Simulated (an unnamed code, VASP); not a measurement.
Two plane-wave programs on BF

```
B F
1.0
     3.10145    0.07014    0.00336
     1.40734    4.69757   -0.00395
     1.21820   -0.11414    6.77469
B F
4 4
Direct
  0.73703 0.97412 0.06439
  0.04102 0.35585 0.07910
  0.95898 0.64415 0.92090
  0.26297 0.02588 0.93561
  0.67602 0.94001 0.26077
  0.95347 0.38537 0.27197
  0.04653 0.61463 0.72803
  0.32398 0.05999 0.73923
```

Change from the starting cell: the structure that the rattled cell fell into.

Alike in both runs: functional PBE; k mesh 10 × 8 × 6; occupations gaussian, width 0.1 eV; no spin polarisation.

The unnamed code relaxed the structure, and its values are those at the end. VASP's run is a single point on that final structure, the one shown.

|  | VASP | unnamed code |
| --- | --- | --- |
| version | VASP 6.6.1 | unnamed code |
| potentials or method | VASP PAW PBE potentials, release 64 (B, F) | scalar-relativistic, plane waves, PAW |
| plane-wave cutoff (eV) | 520 | 420 |
| valence electrons in the cell | 40 | 40 |

```csv
,VASP,unnamed code,unnamed code less VASP
gap on the k mesh at the Fermi level (eV),none,none,-
pressure (GPa),0.5,0.0,-0.47
rms of the force components (eV/Å),0.155,0.004,-0.1517
```

A gap of «none» marks a metal or a gap that the smearing closes.

Cost of the runs:

- unnamed code: 5.2 min of wall time on 1 thread of an Intel Xeon Platinum 8375C (Ice Lake), started by `dft run input.yaml --threads 1 --pin off --max-ram 2560MiB --backend cpu --events-out ev --progress --plain --runs-dir out`.

Each run was timed once on a shared host, so it is rough. The unnamed code's time covers its whole relaxation, of 12 steps. The unnamed code was a development build.
